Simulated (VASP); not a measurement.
# InGa3P4 (Amm2) in VASP: notebook

The runs below take InGa3P4 through single point, with r2SCAN.

Everything below comes from runs of VASP 6.6.1. Logs are shortened: lines on timing, memory, paths and dates and some standing lists are left out, and cuts for length are marked.

## (1) The cell of the first run

The structure is orthorhombic, space group Amm2 (No. 38). Conventional cell: a = 3.972 Å, b = 7.956 Å, c = 11.263 Å, α = 90.00°, β = 90.00°, γ = 90.00°. Within 3.2 Å of Ga (site symmetry mm2) lie 4 P at 2.40 to 2.44 Å. Ga (site symmetry m) has 4 P at 2.37 to 2.44 Å within 3.1 Å. Within 3.3 Å of In (site symmetry mm2) lie 4 P at 2.51 to 2.53 Å. Within 3.2 Å of P (site symmetry mm2) lie 4 Ga at 2.44 Å. Within 3.2 Å of P (site symmetry m) lie 3 Ga at 2.40 Å and 1 In at 2.53 Å. P (site symmetry mm2) has 2 Ga at 2.37 Å and 2 In at 2.51 Å within 3.1 Å.

## (2) Single point, r2SCAN (volume changed by +3%)

File POSCAR:

```
InGa3P4
1.0
    3.9715359760      0.0000000000      0.0000000000
    0.0000000000      3.9778590193      5.6312988790
    0.0000000000     -3.9778590193      5.6312988790
Ga In P
3 1 4
Direct
    0.0000000000     -0.0003388215     -0.0003388215
    0.5000000000     -0.0000911061      0.5003205666
    0.5000000000      0.5003205666     -0.0000911061
    0.0000000000      0.4993371685      0.4993371685
    0.5000000000      0.1250709927      0.1250709927
    0.0000000000      0.1096614010      0.6300475672
    0.0000000000      0.6300475672      0.1096614010
    0.5000000000      0.6359922317      0.6359922317
```

File INCAR.step1:

```
SYSTEM = InGa3P4
ALGO     = Normal         ! electronic algorithm
EDIFF    = 1E-4           ! SCF threshold, eV
ENCUT    = 520            ! plane-wave cutoff, eV
GGA      = PE             ! functional
ISMEAR   = 0              ! smearing method
LASPH    = .TRUE.         ! aspherical terms in the spheres
LCHARG   = .FALSE.        ! write CHGCAR
LREAL    = .FALSE.        ! projectors in reciprocal space
LWAVE    = .TRUE.         ! write WAVECAR
NBANDS   = 46             ! bands
NELM     = 80             ! most SCF steps
PREC     = Accurate       ! precision mode
SIGMA    = 0.01           ! smearing width, eV
```

File INCAR.step2:

```
SYSTEM = InGa3P4
ALGO     = Normal         ! electronic algorithm
EDIFF    = 1E-6           ! SCF threshold, eV
ENCUT    = 520            ! plane-wave cutoff, eV
ISIF     = 2              ! what is computed and relaxed
ISMEAR   = 0              ! smearing method
ISTART   = 1            
LASPH    = .TRUE.         ! aspherical terms in the spheres
LCHARG   = .TRUE.         ! write CHGCAR
LELF     = .TRUE.         ! ELF
LMIXTAU  = .TRUE.       
LREAL    = .FALSE.        ! projectors in reciprocal space
LVHAR    = .TRUE.       
LWAVE    = .FALSE.        ! write WAVECAR
METAGGA  = R2SCAN         ! meta-GGA
NBANDS   = 46             ! bands
NELM     = 80             ! most SCF steps
PREC     = Accurate       ! precision mode
SIGMA    = 0.01           ! smearing width, eV
```

File KPOINTS:

```
k-points
0
G
  6 4 4
  0 0 0
```

Potentials or basis: VASP PAW PBE potentials, release 64 (Ga_d, In_d, P).

Started as:

```
$ cat potpaw_PBE.64/Ga_d/POTCAR potpaw_PBE.64/In_d/POTCAR potpaw_PBE.64/P/POTCAR > POTCAR
$ cp INCAR.step1 INCAR
$ mpirun -np 1 vasp_std > vasp.out
$ cp INCAR.step2 INCAR
$ mpirun -np 1 vasp_std > vasp.out
```

OUTCAR:

```text
SYSTEM = InGa3P4
   EDIFF = 1E-6
   ENCUT = 520
   ISIF = 2
   ISMEAR = 0
   ISTART = 1
   LASPH = .TRUE.
   LREAL = .FALSE.
   METAGGA = R2SCAN
   NELM = 80
   PREC = Accurate

 ion  position               nearest neighbor table
   1  0.000  1.000  1.000-   6 2.40   7 2.40   5 2.44   5 2.44
   2  0.500  1.000  0.500-   8 2.37   6 2.40   6 2.40   5 2.44
   3  0.500  0.500  1.000-   8 2.37   7 2.40   7 2.40   5 2.44
   4  0.000  0.499  0.499-   8 2.51   8 2.51   6 2.53   7 2.53
   5  0.500  0.125  0.125-   1 2.44   1 2.44   3 2.44   2 2.44
   6  0.000  0.110  0.630-   2 2.40   2 2.40   1 2.40   4 2.53
   7  0.000  0.630  0.110-   3 2.40   3 2.40   1 2.40   4 2.53
   8  0.500  0.636  0.636-   2 2.37   3 2.37   4 2.51   4 2.51

  LATTYP: Found a base centered orthorhombic cell.
 ALAT       =     7.9557180386
 B/A-ratio  =     1.4156607491
 C/A-ratio  =     0.4992052203

  Lattice vectors:

 A1 = (   0.0000000000,   3.9778590193,  -5.6312988790)
 A2 = (   0.0000000000,   3.9778590193,   5.6312988790)
 A3 = (   3.9715359760,   0.0000000000,   0.0000000000)

Analysis of symmetry for initial positions (statically):
=====================================================================
 Subroutine PRICEL returns:
 Original cell was already a primitive cell.

 Routine SETGRP: Setting up the symmetry group for a
 base centered orthorhombic supercell.

 Subroutine GETGRP returns: Found  4 space group operations
 (whereof  4 operations were pure point group operations)
 out of a pool of  8 trial point group operations.

The static configuration has the point symmetry C_2v.

Analysis of symmetry for dynamics (positions and initial velocities):
=====================================================================
 Subroutine PRICEL returns:
 Original cell was already a primitive cell.

 Routine SETGRP: Setting up the symmetry group for a
 base centered orthorhombic supercell.

 Subroutine GETGRP returns: Found  4 space group operations
 (whereof  4 operations were pure point group operations)
 out of a pool of  8 trial point group operations.

The dynamic configuration has the point symmetry C_2v.

 Subroutine INISYM returns: Found  4 space group operations
 (whereof  4 operations are pure point group operations),
 and found     1 'primitive' translations

----------------------------------------------------------------------------------------

                                     Primitive cell

[... 103 lines left out ...]
   LREAL  =      F    real-space projection
   EDIFFG = 0.1E-04   stopping-criterion for IOM
   NSW    =      0    number of steps for IOM
   IBRION =     -1    ionic relax: 0-MD 1-quasi-New 2-CG
   NFREE  =      0    steps in history (QN), initial steepest desc. (CG)
   ISIF   =      2    stress and relaxation
   ISYM   =      2    0-nonsym 1-usesym 2-fastsym
   POTIM  = 0.5000    time-step for ionic-motion
   TEBEG  =    0.0;   TEEND  =   0.0 temperature during run
   PSTRESS=    0.0 pullay stress
   NELECT =      72.0000    total number of electrons
   NUPDOWN=      -1.0000    fix difference up-down
   EMIN   =  10.00;   EMAX   =-10.00  energy-range for DOS
   EFERMI =   0.00;   METHOD = LEGACY
   ISMEAR =     0;   SIGMA  =   0.01  broadening in eV -4-tet -1-fermi 0-gaus
   EFERMI_NEDOS =   21; number of points for ismear=-14 and -15
   IALGO  =     38    algorithm
   IMIX   =      4    mixing-type and parameters
     AMIX     =   0.40;   BMIX     =  1.00
     AMIX_MAG =   1.60;   BMIX_MAG =  1.00
  volume/ion in A,a.u.               =      22.24       150.09
  Fermi-wavevector in a.u.,A,eV,Ry     =   1.210887  2.288244 19.949496  1.466247
  Thomas-Fermi vector in A             =   2.346419
   LORBIT       =      0    0 simple, 1 ext, 2 COOP (PROOUT), +10 PAW based schemes
   METAGGA = R2SCAN    functional components
   LHFCALC =     F    Hartree Fock is set to
   AEXX    =    0.0000 exact exchange contribution
   IVDW    =     0    specifies the selected vdW correction
   LEPSILON=     F    determine dielectric tensor
   LRPA    =     F    only Hartree local field effects (RPA)
 non-spin polarized calculation
 Gauss-broadening in eV      SIGMA  =   0.01
  energy-cutoff  :      520.00
  volume of cell :      177.93
 maximum number of plane-waves:      4817
 NGX is ok and might be reduce to    30
   NGX = 15   NGY = 25   NGZ = 25

 number of electron      72.0000023 magnetization

 Free energy of the ion-electron system (eV)
  ---------------------------------------------------
  ext. energy  EPLUGINS =         0.00000000
  ---------------------------------------------------
  free energy    TOTEN  =       -96.40119064 eV

  energy without entropy =      -96.40119064  energy(sigma->0) =      -96.40119064

 E-fermi :   4.4360     XC(G=0): -10.1936

 val. band max:        4.3680048158   @ k =   0.0000   0.0000   0.0000
 cond. band min:       5.6611397939   @ k =   0.0000   0.0000   0.0000
 fundamental gap:      1.2931349781
 Fermi energy:         4.4359523367

 k-point     1 :       0.0000    0.0000    0.0000
  band No.  band energies     occupation
      1     -10.8058      2.00000
      2     -10.7818      2.00000
      3     -10.7694      2.00000
      4     -10.7174      2.00000
      5     -10.7055      2.00000
      6     -10.6958      2.00000
[... 1165 lines left out ...]
     45      10.7187      0.00000
     46      10.7990      0.00000

 [... further k-points ...]
[... 5 lines left out ...]
  --------------------------------------------------------------------------------------
  -------------------------------------------------------------------------------------
  Total       -2.6138964     -2.6321382     -2.6365797      0.0000000      0.0000000      0.0000000
  in kB      -23.5370748    -23.7013354    -23.7413287      0.0000000      0.0000000      0.0000000
  external PRESSURE =     -23.6599130 kB  Pullay stress =       0.0000000 kB

 VOLUME and BASIS-vectors are now :
 -----------------------------------------------------------------------------
  energy-cutoff  :      520.00
  volume of cell :      177.93
      direct lattice vectors                 reciprocal lattice vectors
     3.971535976  0.000000000  0.000000000     0.251791752  0.000000000  0.000000000
     0.000000000  3.977859019  5.631298879     0.000000000  0.125695757  0.088789462
     0.000000000 -3.977859019  5.631298879     0.000000000 -0.125695757  0.088789462

 POSITION                                       TOTAL-FORCE (eV/Angst)
 -----------------------------------------------------------------------------------
      0.00000      0.00000     11.25878         0.000000     -0.000000     -0.028953
      1.98577      1.98729      8.44824         0.000000     -0.041412     -0.003401
      1.98577     -1.98729      8.44824         0.000000      0.041412     -0.003401
      0.00000      0.00000      5.62383         0.000000     -0.000000      0.030412
      1.98577      0.00000      1.40862         0.000000     -0.000000      0.000188
      0.00000     -2.07002      4.16552         0.000000      0.033270      0.023142
      0.00000      2.07002      4.16552         0.000000     -0.033270      0.023142
      1.98577      0.00000      7.16292         0.000000     -0.000000     -0.041126
 -----------------------------------------------------------------------------------
    total drift:                                0.000000     -0.000000     -0.017225

  FREE ENERGIE OF THE ION-ELECTRON SYSTEM (eV)
  ---------------------------------------------------
  free  energy   TOTEN  =       -96.4011906432 eV

  energy  without entropy=      -96.4011906432  energy(sigma->0) =      -96.40119064
```

OUTCAR.step1:

```text
SYSTEM = InGa3P4
   EDIFF = 1E-4
   ENCUT = 520
   GGA = PE
   ISMEAR = 0
   LASPH = .TRUE.
   LREAL = .FALSE.
   NELM = 80
[... 1421 lines left out ...]
      0.00000     -2.07002      4.16552         0.000000      0.029655      0.019295
      0.00000      2.07002      4.16552         0.000000     -0.029655      0.019295
      1.98577      0.00000      7.16292         0.000000     -0.000000     -0.045919
 -----------------------------------------------------------------------------------
    total drift:                                0.000000     -0.000000     -0.002194

  FREE ENERGIE OF THE ION-ELECTRON SYSTEM (eV)
  ---------------------------------------------------
  free  energy   TOTEN  =       -35.5672569634 eV

  energy  without entropy=      -35.5672569634  energy(sigma->0) =      -35.56725696
```

OSZICAR.step1:

```text
N       E                     dE             d eps       ncg     rms          rms(c)
DAV:   1     0.654490580311E+03    0.65449E+03   -0.32953E+04  2814   0.216E+03
DAV:   2     0.738182396219E+02   -0.58067E+03   -0.56047E+03  2704   0.571E+02
DAV:   3    -0.296870070918E+02   -0.10351E+03   -0.10048E+03  2966   0.189E+02
DAV:   4    -0.365629268814E+02   -0.68759E+01   -0.68229E+01  3320   0.474E+01
DAV:   5    -0.367742789861E+02   -0.21135E+00   -0.21110E+00  3742   0.878E+00    0.949E+00
DAV:   6    -0.356451419080E+02    0.11291E+01   -0.22456E+00  3758   0.152E+01    0.555E+00
DAV:   7    -0.355665556991E+02    0.78586E-01   -0.10314E+00  3518   0.427E+00    0.210E+00
DAV:   8    -0.355670496733E+02   -0.49397E-03   -0.16999E-01  3440   0.390E+00    0.649E-01
DAV:   9    -0.355663945344E+02    0.65514E-03   -0.25008E-02  3640   0.215E+00    0.303E-01
DAV:  10    -0.355669710978E+02   -0.57656E-03   -0.38931E-03  3490   0.635E-01    0.224E-01
DAV:  11    -0.355672724035E+02   -0.30131E-03   -0.74684E-04  2886   0.304E-01    0.559E-02
DAV:  12    -0.355672569634E+02    0.15440E-04   -0.13230E-04  1884   0.112E-01
   1 F= -.35567257E+02 E0= -.35567257E+02  d E =-.164804E-25
```

Run time: 20 min. Hardware: 1 thread of Oxide Virtual Turin-like, shared host; peak memory 0.41 GiB.

What came out:

- Free energy: -96.4012 eV
- Pressure: -2.4 GPa
- Largest force: 0.042 eV/Å
- Band gap on the k mesh: 1.29 eV, direct

Forces on the atoms (eV/Å):
```
Ga   0.000  0.000 -0.029
Ga   0.000 -0.041 -0.003
Ga   0.000  0.041 -0.003
In   0.000  0.000  0.030
P    0.000  0.000  0.000
P    0.000  0.033  0.023
P    0.000 -0.033  0.023
P    0.000  0.000 -0.041
```

Caveat: the PAW data sets were made with another functional, which shifts forces and pressure a little; spin-orbit coupling is left out, which moves the levels of the heavy elements. A k mesh can miss the band edges.

## (3) Single point, r2SCAN (volume changed by +6%)

Edit POSCAR of step 2 so:

```diff
@@ -2,5 +2,5 @@
 1.0
-    3.9715359760      0.0000000000      0.0000000000
-    0.0000000000      3.9778590193      5.6312988790
-    0.0000000000     -3.9778590193      5.6312988790
+    4.0097261647      0.0000000000      0.0000000000
+    0.0000000000      4.0161100102      5.6854493055
+    0.0000000000     -4.0161100102      5.6854493055
 Ga In P
```

File INCAR.step1:

```
SYSTEM = InGa3P4
  ALGO = Normal
  EDIFF = 1E-4
  ENCUT = 520
  GGA = PE
  ISMEAR = 0
  LASPH = .True.
  LCHARG = .False.
  LREAL = .False.
  LWAVE = .True.
  NBANDS = 46
  NELM = 80
  PREC = Accurate
  SIGMA = 0.01
```

File INCAR.step2:

```
SYSTEM = InGa3P4
  ALGO = Normal
  EDIFF = 1E-6
  ENCUT = 520
  ISIF = 2
  ISMEAR = 0
  ISTART = 1
  LASPH = .True.
  LCHARG = .False.
  LMIXTAU = .True.
  LREAL = .False.
  LWAVE = .False.
  METAGGA = R2SCAN
  NBANDS = 46
  NELM = 80
  PREC = Accurate
  SIGMA = 0.01
```

File KPOINTS:

```
k-points
0
Gamma
  6 4 4
  0 0 0
```

Potentials or basis: VASP PAW PBE potentials, release 64 (Ga_d, In_d, P).

Started as:

```
$ cat potpaw_PBE.64/Ga_d/POTCAR potpaw_PBE.64/In_d/POTCAR potpaw_PBE.64/P/POTCAR > POTCAR
$ cp INCAR.step1 INCAR
$ mpirun -np 1 vasp_std > vasp.out
$ cp INCAR.step2 INCAR
$ mpirun -np 1 vasp_std > vasp.out
```

OUTCAR:

```text
SYSTEM = InGa3P4
   EDIFF = 1E-6
   ENCUT = 520
   ISIF = 2
   ISMEAR = 0
   ISTART = 1
   LASPH = .True.
   LREAL = .False.
   METAGGA = R2SCAN
   NELM = 80
   PREC = Accurate

 ion  position               nearest neighbor table
   1  0.000  1.000  1.000-   6 2.43   7 2.43   5 2.46   5 2.46
   2  0.500  1.000  0.500-   8 2.39   6 2.42   6 2.42   5 2.46
   3  0.500  0.500  1.000-   8 2.39   7 2.42   7 2.42   5 2.46
   4  0.000  0.499  0.499-   8 2.54   8 2.54   6 2.56   7 2.56
   5  0.500  0.125  0.125-   1 2.46   1 2.46   3 2.46   2 2.46
   6  0.000  0.110  0.630-   2 2.42   2 2.42   1 2.43   4 2.56
   7  0.000  0.630  0.110-   3 2.42   3 2.42   1 2.43   4 2.56
   8  0.500  0.636  0.636-   2 2.39   3 2.39   4 2.54   4 2.54

[... 1390 lines left out ...]
  in kB      -42.5282621    -42.7195847    -42.7840433      0.0000000      0.0000000      0.0000000
  external PRESSURE =     -42.6772967 kB  Pullay stress =       0.0000000 kB

 VOLUME and BASIS-vectors are now :
 -----------------------------------------------------------------------------
  energy-cutoff  :      520.00
  volume of cell :      183.11
      direct lattice vectors                 reciprocal lattice vectors
     4.009726165  0.000000000  0.000000000     0.249393589  0.000000000  0.000000000
     0.000000000  4.016110010  5.685449305     0.000000000  0.124498582  0.087943797
     0.000000000 -4.016110010  5.685449305     0.000000000 -0.124498582  0.087943797

 POSITION                                       TOTAL-FORCE (eV/Angst)
 -----------------------------------------------------------------------------------
      0.00000      0.00000     11.36705         0.000000     -0.000000     -0.057964
      2.00486      2.00640      8.52948         0.000000     -0.074963     -0.004138
      2.00486     -2.00640      8.52948         0.000000      0.074963     -0.004138
      0.00000      0.00000      5.67791         0.000000     -0.000000      0.054030
      2.00486      0.00000      1.42217         0.000000     -0.000000      0.001939
      0.00000     -2.08993      4.20558         0.000000      0.054154      0.038249
      0.00000      2.08993      4.20558         0.000000     -0.054154      0.038249
      2.00486      0.00000      7.23180         0.000000     -0.000000     -0.066226
 -----------------------------------------------------------------------------------
    total drift:                                0.000000     -0.000000     -0.032614

  FREE ENERGIE OF THE ION-ELECTRON SYSTEM (eV)
  ---------------------------------------------------
  free  energy   TOTEN  =       -96.2932857242 eV

  energy  without entropy=      -96.2932857242  energy(sigma->0) =      -96.29328572
```

Wall time 20 min (1 thread of Oxide Virtual Turin-like, shared host); peak memory 0.41 GiB.

What came out:

* Free energy: -96.2933 eV
* Pressure: -4.3 GPa
* Largest force: 0.075 eV/Å
* Band gap on the k mesh: 1.11 eV, direct

Forces on the atoms (eV/Å):
```
Ga   0.000  0.000 -0.058
Ga   0.000 -0.075 -0.004
Ga   0.000  0.075 -0.004
In   0.000  0.000  0.054
P    0.000  0.000  0.002
P    0.000  0.054  0.038
P    0.000 -0.054  0.038
P    0.000  0.000 -0.066
```

Caveat: the PAW data sets were made with another functional, which shifts forces and pressure a little; spin-orbit coupling is left out, which moves the levels of the heavy elements. A k mesh can miss the band edges.
